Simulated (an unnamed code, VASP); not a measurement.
HgTe: VASP beside the unnamed code

The input POSCAR:

```
HgTe
1.0
    4.6554375016      0.0000000000      0.0000000000
   -2.3277187508      4.0317271421      0.0000000000
    0.0000000000      0.0000000000     10.4231886400
Hg Te
3 3
Direct
    0.3161415300      0.3161415300      0.0000000000
    0.0000000000      0.6838584700      0.6666666667
    0.6838584700      0.0000000000      0.3333333333
    0.4748308209      0.4855709500      0.5000000000
    0.0000000000      0.5144290500      0.1666666667
    0.5144290500      0.0000000000      0.8333333333
```

Contents of INCAR.step1:

```
PREC     = Accurate       # precision mode
ENCUT    = 520            # plane-wave cutoff, eV
ISMEAR   = 0              # smearing method
SIGMA    = 0.05           # smearing width, eV
LREAL    = F              # projectors in reciprocal space
LASPH    = T              # aspherical terms in the spheres
NELM     = 100            # most SCF steps
NBANDS   = 36             # bands
GGA      = PE             # functional
ALGO     = Normal         # electronic algorithm
EDIFF    = 1E-4           # SCF threshold, eV
LWAVE    = T              # write WAVECAR
LCHARG   = F              # write CHGCAR
```

Contents of INCAR.step2:

```
PREC     = Accurate       # precision mode
ENCUT    = 520            # plane-wave cutoff, eV
EDIFF    = 1E-6           # SCF threshold, eV
ISMEAR   = 0              # smearing method
SIGMA    = 0.05           # smearing width, eV
LREAL    = F              # projectors in reciprocal space
LASPH    = T              # aspherical terms in the spheres
NELM     = 100            # most SCF steps
ALGO     = Normal         # electronic algorithm
ISIF     = 2              # what is computed and relaxed
LWAVE    = F              # write WAVECAR
LCHARG   = F              # write CHGCAR
METAGGA  = R2SCAN         # meta-GGA
LMIXTAU  = T            
NBANDS   = 36             # bands
ISTART   = 1
```

The input KPOINTS:

```
Automatic mesh
0
Gamma
  6 6 4
```

Input for the unnamed code:

```yaml
crystal:
  lattice:
    - [4.6554375016, 0.0, 0.0]
    - [-2.3277187508, 4.0317271421, 0.0]
    - [0.0, 0.0, 10.42318864]
  atoms:
    - { symbol: Hg, position: [0.31614153, 0.31614153, 0.0] }
    - { symbol: Hg, position: [0.0, 0.68385847, 0.6666666667] }
    - { symbol: Hg, position: [0.68385847, 0.0, 0.3333333333] }
    - { symbol: Te, position: [0.4748308209, 0.48557095, 0.5] }
    - { symbol: Te, position: [0.0, 0.51442905, 0.1666666667] }
    - { symbol: Te, position: [0.51442905, 0.0, 0.8333333333] }
basis:
  ecutwfc: 500
kpoints:
  mp_grid: { grid: [6, 6, 4] }
hamiltonian:
  xc: r2scan
scf:
  occupations: { method: gaussian, width: 0.05 }
output:
  forces: true
  stress: true
  eigenvalues: true
```

Alike in both runs: task single point; functional r2SCAN; k mesh 6 × 6 × 4; occupations gaussian, width 0.05 eV; no spin polarisation.

```csv
,VASP,unnamed code
version,VASP 6.6.1,unnamed code
potentials or method,"VASP PAW PBE potentials, release 64 (Hg, Te), cutoff 520 eV","scalar-relativistic, plane waves, PAW"
valence electrons in the cell,54,108
```

VASP gave:

| Property | Result |
| --- | --- |
| gap on the k mesh at the Fermi level (eV) | 0.84 |
| least direct gap on the mesh (eV) | 1.01 |
| pressure (GPa) | -0.1 |
| traceless stress, the component that is largest in VASP (GPa) | 0.15 |
| rms of the force components (eV/Å) | 0.068 |

Task: Estimate the unnamed code's values.

Result: gap on the k mesh at the Fermi level (eV): 0.86; least direct gap on the mesh (eV): 1.03; pressure (GPa): -0.3; traceless stress, the component that is largest in VASP (GPa): 0.15; rms of the force components (eV/Å): 0.072.

VASP's potentials were made for PBE, not for r2SCAN. Atom by atom the forces differ by 0.014 eV/Å (rms over components). VASP's potentials hold 54 valence electrons a cell and the unnamed code's 108, so a difference there can come from the potentials and not from the codes.

Spin-orbit coupling is off throughout.

Run times:

|  | VASP | unnamed code |
| --- | --- | --- |
| wall time | not given | 56 s |
| run on | 1 core | 2 threads |
| processor | Intel Xeon 6975P-C (Granite Rapids) | virtual AMD Turin (Zen 5) |
| launch command | `mpirun -np 1 vasp_std > vasp.out` | `dft run input.yaml --threads 2 --pin off --max-ram 5120MiB --backend cpu --events-out ev --progress --plain --runs-dir out` |

Each run was timed once on a host shared with other jobs, which can slow it. A run may also have computed things that aren't shown. The unnamed code was a development build. These times show the scale of the cost.
